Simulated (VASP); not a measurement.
Here is a VASP 6.6.1 calculation.

POSCAR

```
Si
1.0
    0.0000000000      2.7084748287      2.7084748287
    2.7084748287      0.0000000000      2.7084748287
    2.7084748287      2.7084748287      0.0000000000
Si
2
Direct
    0.2500000000      0.2500000000      0.2500000000
    0.0000000000      0.0000000000      0.0000000000
```

Contents of INCAR.step1:

```
SYSTEM = Si
PREC     = Accurate       ! precision mode
ENCUT    = 550            ! plane-wave cutoff, eV
ISMEAR   = 0              ! smearing method
SIGMA    = 0.01           ! smearing width, eV
LREAL    = .False.        ! projectors in reciprocal space
LASPH    = .True.         ! aspherical terms in the spheres
NELM     = 120            ! most SCF steps
NBANDS   = 11             ! bands
GGA      = PE             ! functional
ALGO     = Normal         ! electronic algorithm
EDIFF    = 1E-5           ! SCF threshold, eV
LWAVE    = .True.         ! write WAVECAR
LCHARG   = .False.        ! write CHGCAR
GGA_COMPAT= .False.
```

Contents of INCAR.step2:

```
SYSTEM = Si
PREC     = Accurate       ! precision mode
ENCUT    = 550            ! plane-wave cutoff, eV
EDIFF    = 1E-6           ! SCF threshold, eV
ISMEAR   = 0              ! smearing method
SIGMA    = 0.01           ! smearing width, eV
LREAL    = .False.        ! projectors in reciprocal space
LASPH    = .True.         ! aspherical terms in the spheres
NELM     = 120            ! most SCF steps
ALGO     = Normal         ! electronic algorithm
ISIF     = 2              ! what is computed and relaxed
LWAVE    = .False.        ! write WAVECAR
LCHARG   = .False.        ! write CHGCAR
METAGGA  = R2SCAN         ! meta-GGA
LMIXTAU  = .True.       
NBANDS   = 11             ! bands
ISTART   = 1            
GGA_COMPAT= .False.
```

The input KPOINTS:

```
regular mesh
0
Gamma
  8 8 8
  0 0 0
```

Potentials or basis: VASP PAW PBE potentials, release 64 (Si).

Launch:

```bash
$ cat potpaw_PBE.64/Si/POTCAR > POTCAR
$ cp INCAR.step1 INCAR
$ mpirun -np 1 vasp_std > vasp.out
$ cp INCAR.step2 INCAR
$ mpirun -np 1 vasp_std > vasp.out
```

(1) Estimate the band gap on the k mesh.

(2) What does it give for the pressure?

Answers

(1) 0.80 eV (least direct gap 2.76 eV).

(2) 1.3 GPa.

Caveat: the PAW data sets were made with another functional, which shifts forces and pressure a little.

The r2SCAN single point behind this (2 atoms in its input) took 47 s of wall time on one MPI rank of Intel Xeon (Emerald Rapids). The host was shared with other jobs.
